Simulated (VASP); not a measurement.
# ScRu3 (R3m) in VASP: single point with PBEsol

Aim: the single point of ScRu3 with PBEsol.

Everything below comes from runs of VASP 6.6.1. Logs are shortened: lines on timing, memory, paths and dates and some standing lists are left out, and cuts for length are marked.

## Step 1: The cell of the first run

The typed cell holds 4 atoms: a = 3.938 Å, b = 3.938 Å, c = 3.938 Å, α = 90.00°, β = 90.00°, γ = 90.00°.

## Step 2: Single point, PBEsol

Input file INCAR:

```
ALGO = Normal ; EDIFF = 1E-7
ENCUT = 520 ; GGA = PS
ISIF = 2 ; ISMEAR = -1
LASPH = True ; LCHARG = False
LREAL = False ; LWAVE = False
NBANDS = 34 ; NELM = 80
PREC = Accurate ; SIGMA = 0.1
```

Input file KPOINTS:

```
k-points
0
Gamma
  5 5 5
```

Input file POSCAR:

```
ScRu3
1.0
    3.9384400000      0.0000000000      0.0000000000
    0.0000000000      3.9384400000      0.0000000000
    0.0000000000      0.0000000000      3.9384400000
Sc Ru
1 3
Direct
    0.0096489507     -0.0096489507      0.0096489507
    0.0092991648      0.4904290577      0.5095709423
    0.5095709423     -0.0092991648      0.5095709423
    0.5095709423      0.4904290577      0.0092991648
```

Potentials or basis: VASP PAW PBE potentials, release 64 (Sc_sv, Ru_pv).

On the command line:

```sh
$ cat potpaw_PBE.64/Sc_sv/POTCAR potpaw_PBE.64/Ru_pv/POTCAR > POTCAR
$ mpirun -np 1 vasp_std > vasp.out
```

OUTCAR:

```text
EDIFF = 1E-7
   ENCUT = 520
   GGA = PS
   ISIF = 2
   ISMEAR = -1
   LASPH = True
   LREAL = False
   NELM = 80
   PREC = Accurate

 ion  position               nearest neighbor table
   1  0.010  0.990  0.010-   2 2.78   3 2.78   4 2.78   4 2.78   2 2.78   2 2.78   3 2.78   3 2.78
                             4 2.78   4 2.79   2 2.79   3 2.79
   2  0.009  0.490  0.510-   3 2.78   4 2.78   1 2.78   1 2.78   1 2.78   3 2.78   3 2.78   4 2.78
                             4 2.78   1 2.79   3 2.79   4 2.79
   3  0.510  0.991  0.510-   2 2.78   4 2.78   1 2.78   1 2.78   1 2.78   4 2.78   2 2.78   4 2.78
                             2 2.78   1 2.79   4 2.79   2 2.79
   4  0.510  0.490  0.009-   2 2.78   3 2.78   1 2.78   1 2.78   1 2.78   2 2.78   3 2.78   3 2.78
                             2 2.78   1 2.79   2 2.79   3 2.79

  LATTYP: Found a simple cubic cell.
 ALAT       =     3.9384400000

  Lattice vectors:

 A1 = (   3.9384400000,   0.0000000000,   0.0000000000)
 A2 = (   0.0000000000,   3.9384400000,   0.0000000000)
 A3 = (   0.0000000000,   0.0000000000,   3.9384400000)

Analysis of symmetry for initial positions (statically):
=====================================================================
 Subroutine PRICEL returns:
 Original cell was already a primitive cell.

 Routine SETGRP: Setting up the symmetry group for a
 simple cubic supercell.

 Subroutine GETGRP returns: Found  6 space group operations
 (whereof  6 operations were pure point group operations)
 out of a pool of 48 trial point group operations.

The static configuration has the point symmetry C_3v.

Analysis of symmetry for dynamics (positions and initial velocities):
=====================================================================
 Subroutine PRICEL returns:
 Original cell was already a primitive cell.

 Routine SETGRP: Setting up the symmetry group for a
 simple cubic supercell.

 Subroutine GETGRP returns: Found  6 space group operations
 (whereof  6 operations were pure point group operations)
 out of a pool of 48 trial point group operations.

The dynamic configuration has the point symmetry C_3v.

 Subroutine INISYM returns: Found  6 space group operations
 (whereof  6 operations are pure point group operations),
 and found     1 'primitive' translations

----------------------------------------------------------------------------------------

                                     Primitive cell

  volume of cell :      61.0904

  direct lattice vectors                    reciprocal lattice vectors
     3.938440000  0.000000000  0.000000000     0.253907639  0.000000000  0.000000000
     0.000000000  3.938440000  0.000000000     0.000000000  0.253907639  0.000000000
     0.000000000  0.000000000  3.938440000     0.000000000  0.000000000  0.253907639

  length of vectors
     3.938440000  3.938440000  3.938440000     0.253907639  0.253907639  0.253907639

  position of ions in fractional coordinates (direct lattice)
     0.009648951  0.990351049  0.009648951
     0.009299165  0.490429058  0.509570942
     0.509570942  0.990700835  0.509570942
     0.509570942  0.490429058  0.009299165

  ion indices of the primitive-cell ions
   primitive index   ion index
                 1           1
                 2           2
                 3           3
                 4           4

----------------------------------------------------------------------------------------

 KPOINTS: k-points

Automatic generation of k-mesh.
 Grid dimensions read from file:
 generate k-points for:    5    5    5

 Generating k-lattice:

  Cartesian coordinates                     Fractional coordinates (reciprocal lattice)
     0.050781528  0.000000000  0.000000000     0.200000000  0.000000000  0.000000000
     0.000000000  0.050781528  0.000000000     0.000000000  0.200000000  0.000000000
     0.000000000  0.000000000  0.050781528     0.000000000  0.000000000  0.200000000

  Length of vectors
     0.050781528  0.050781528  0.050781528

  Shift w.r.t. Gamma in fractional coordinates (k-lattice)
     0.000000000  0.000000000  0.000000000

 Subroutine IBZKPT returns following result:
 ===========================================

 Found     19 irreducible k-points:

 Following reciprocal coordinates:
            Coordinates               Weight
  0.000000  0.000000  0.000000      1.000000
  0.200000  0.000000  0.000000      6.000000
  0.400000  0.000000  0.000000      6.000000
  0.200000  0.200000  0.000000      6.000000
  0.200000  0.000000  0.200000      6.000000
  0.400000  0.200000  0.000000     12.000000
[... 11 lines left out ...]
  0.400000  0.400000  0.400000      6.000000
  0.400000 -0.400000  0.400000      2.000000
   k-points           NKPTS =     19   k-points in BZ     NKDIM =     19   number of bands    NBANDS=     34
   number of dos      NEDOS =    301   number of ions     NIONS =      4
   total plane-waves  NPLWV =  27000
   dimension x,y,z NGX =    30 NGY =   30 NGZ =   30
   dimension x,y,z NGXF=    60 NGYF=   60 NGZF=   60
   ions per type =               1   3
   NGX,Y,Z   is equivalent  to a cutoff of  12.66, 12.66, 12.66 a.u.
   NGXF,Y,Z  is equivalent  to a cutoff of  25.33, 25.33, 25.33 a.u.
 SYSTEM =  unknown system
   PREC   = accura    normal or accurate (medium, high low for compatibility)
   ISTART =      0    job   : 0-new  1-cont  2-samecut
   ICHARG =      2    charge: 1-file 2-atom 10-const
   ISPIN  =      1    spin polarized calculation?
   LNONCOLLINEAR =      F non collinear calculations
   LSORBIT =      F    spin-orbit coupling
   LASPH  =      T    aspherical Exc in radial PAW
   ENCUT  =  520.0 eV  38.22 Ry    6.18 a.u.   7.32  7.32  7.32*2*pi/ulx,y,z
   NELM   =     80;   NELMIN=  2; NELMDL= -5     # of ELM steps
   EDIFF  = 0.1E-06   stopping-criterion for ELM
   LREAL  =      F    real-space projection
   EDIFFG = 0.1E-05   stopping-criterion for IOM
   NSW    =      0    number of steps for IOM
   IBRION =     -1    ionic relax: 0-MD 1-quasi-New 2-CG
   NFREE  =      0    steps in history (QN), initial steepest desc. (CG)
   ISIF   =      2    stress and relaxation
   ISYM   =      2    0-nonsym 1-usesym 2-fastsym
   POTIM  = 0.5000    time-step for ionic-motion
   TEBEG  =    0.0;   TEEND  =   0.0 temperature during run
   PSTRESS=    0.0 pullay stress
   NELECT =      53.0000    total number of electrons
   NUPDOWN=      -1.0000    fix difference up-down
   EMIN   =  10.00;   EMAX   =-10.00  energy-range for DOS
   EFERMI =   0.00;   METHOD = LEGACY
   ISMEAR =    -1;   SIGMA  =   0.10  broadening in eV -4-tet -1-fermi 0-gaus
   EFERMI_NEDOS =   21; number of points for ismear=-14 and -15
   IALGO  =     38    algorithm
   IMIX   =      4    mixing-type and parameters
     AMIX     =   0.40;   BMIX     =  1.00
     AMIX_MAG =   1.60;   BMIX_MAG =  1.00
  volume/ion in A,a.u.               =      15.27       103.06
  Fermi-wavevector in a.u.,A,eV,Ry     =   1.561382  2.950584 33.169838  2.437914
  Thomas-Fermi vector in A             =   2.664456
   LORBIT       =      0    0 simple, 1 ext, 2 COOP (PROOUT), +10 PAW based schemes
   GGA     = PS    functional components
   LHFCALC =     F    Hartree Fock is set to
   AEXX    =    0.0000 exact exchange contribution
   IVDW    =     0    specifies the selected vdW correction
   LEPSILON=     F    determine dielectric tensor
   LRPA    =     F    only Hartree local field effects (RPA)
 non-spin polarized calculation
  energy-cutoff  :      520.00
  volume of cell :       61.09
 maximum number of plane-waves:      1654
 NGX is ok and might be reduce to    30
   NGX = 15   NGY = 15   NGZ = 15

 number of electron      53.0000019 magnetization

 Free energy of the ion-electron system (eV)
  ---------------------------------------------------
  ext. energy  EPLUGINS =         0.00000000
  ---------------------------------------------------
  free energy    TOTEN  =       -37.09729888 eV

  energy without entropy =      -36.90197838  energy(sigma->0) =      -36.99963863

 E-fermi :   9.4328     XC(G=0): -13.1818

 val. band max:        9.4285808310   @ k =   0.4000   0.4000   0.0000
 cond. band min:       9.4374614067   @ k =   0.4000  -0.4000   0.4000
 fundamental gap:      0.0088805757
 Fermi energy:         9.4327902329

 k-point     1 :       0.0000    0.0000    0.0000
  band No.  band energies     occupation
      1     -38.5277      2.00000
      2     -33.0494      2.00000
      3     -33.0494      2.00000
      4     -33.0494      2.00000
      5     -32.6697      2.00000
      6     -32.6697      2.00000
[... 26 lines left out ...]
     33      13.8748      0.00000
     34      13.8748      0.00000

 k-point     2 :       0.2000    0.0000    0.0000
  band No.  band energies     occupation
      1     -38.5293      2.00000
      2     -33.0245      2.00000
      3     -33.0244      2.00000
      4     -33.0050      2.00000
      5     -32.6789      2.00000
      6     -32.6789      2.00000
[... 26 lines left out ...]
     33      13.5888      0.00000
     34      13.7411      0.00000

 k-point     3 :       0.4000    0.0000    0.0000
  band No.  band energies     occupation
      1     -38.5318      2.00000
      2     -32.9752      2.00000
      3     -32.9752      2.00000
      4     -32.8939      2.00000
      5     -32.7104      2.00000
      6     -32.7065      2.00000
[... 26 lines left out ...]
     33      13.0899      0.00000
     34      13.1772      0.00000
[... 519 lines left out ...]
 k-point    18 :       0.4000    0.4000    0.4000
  band No.  band energies     occupation
      1     -38.5249      2.00000
      2     -33.2328      2.00000
      3     -32.9148      2.00000
      4     -32.9148      2.00000
      5     -32.9145      2.00000
      6     -32.6606      2.00000
[... 26 lines left out ...]
     33      13.4258      0.00000
     34      13.4258      0.00000

 k-point    19 :       0.4000   -0.4000    0.4000
  band No.  band energies     occupation
      1     -38.5249      2.00000
      2     -33.2328      2.00000
      3     -32.9148      2.00000
      4     -32.9148      2.00000
      5     -32.9146      2.00000
      6     -32.6606      2.00000
[... 26 lines left out ...]
     33      13.4258      0.00000
     34      13.4258      0.00000

------------------------ aborting loop because EDIFF is reached ----------------------------------------

  FORCE on cell =-STRESS in cart. coord.  units (eV):
  Direction    XX          YY          ZZ          XY          YZ          ZX
  --------------------------------------------------------------------------------------
  -------------------------------------------------------------------------------------
  Total       -3.4979170     -3.4979170     -3.4979170      0.0000299      0.0000299     -0.0000299
  in kB      -91.7376005    -91.7376005    -91.7376005      0.0007830      0.0007830     -0.0007830
  external PRESSURE =     -91.7376005 kB  Pullay stress =       0.0000000 kB

 VOLUME and BASIS-vectors are now :
 -----------------------------------------------------------------------------
  energy-cutoff  :      520.00
  volume of cell :       61.09
      direct lattice vectors                 reciprocal lattice vectors
     3.938440000  0.000000000  0.000000000     0.253907639  0.000000000  0.000000000
     0.000000000  3.938440000  0.000000000     0.000000000  0.253907639  0.000000000
     0.000000000  0.000000000  3.938440000     0.000000000  0.000000000  0.253907639

 POSITION                                       TOTAL-FORCE (eV/Angst)
 -----------------------------------------------------------------------------------
      0.03800      3.90044      0.03800        -0.001032      0.001032     -0.001032
      0.03662      1.93153      2.00691         0.002308      0.000638     -0.000638
      2.00691      3.90182      2.00691        -0.000638     -0.002308     -0.000638
      2.00691      1.93153      0.03662        -0.000638      0.000638      0.002308
 -----------------------------------------------------------------------------------
    total drift:                               -0.000071      0.000071     -0.000071

  FREE ENERGIE OF THE ION-ELECTRON SYSTEM (eV)
  ---------------------------------------------------
  free  energy   TOTEN  =       -37.0972988760 eV

  energy  without entropy=      -36.9019783799  energy(sigma->0) =      -36.99963863
```

Wall time 82 s (1 thread of AMD EPYC 7R13, shared host); peak memory 0.15 GiB.

What came out:

```
Free energy            : -37.0973 eV
Pressure               : -9.2 GPa
Band gap on the k mesh : zero (an odd number of electrons rules out a gap without spin polarisation)
```

Forces on the atoms (eV/Å):
```
Sc  -0.001  0.001 -0.001
Ru   0.002  0.001 -0.001
Ru  -0.001 -0.002 -0.001
Ru  -0.001  0.001  0.002
```

Levels at points of the mesh, in eV from the Fermi level:
```tsv
k point	band 23	band 24	band 25	band 26	band 27	band 28	band 29	band 30	band 31	band 32
(0.00, 0.00, 0.00)	-1.10	0.65	0.65	1.78	2.22	2.22	2.22	3.85	3.85	3.85
```

Caveat: the cell stands under tension; the PAW data sets were made with another functional, which shifts forces and pressure a little.
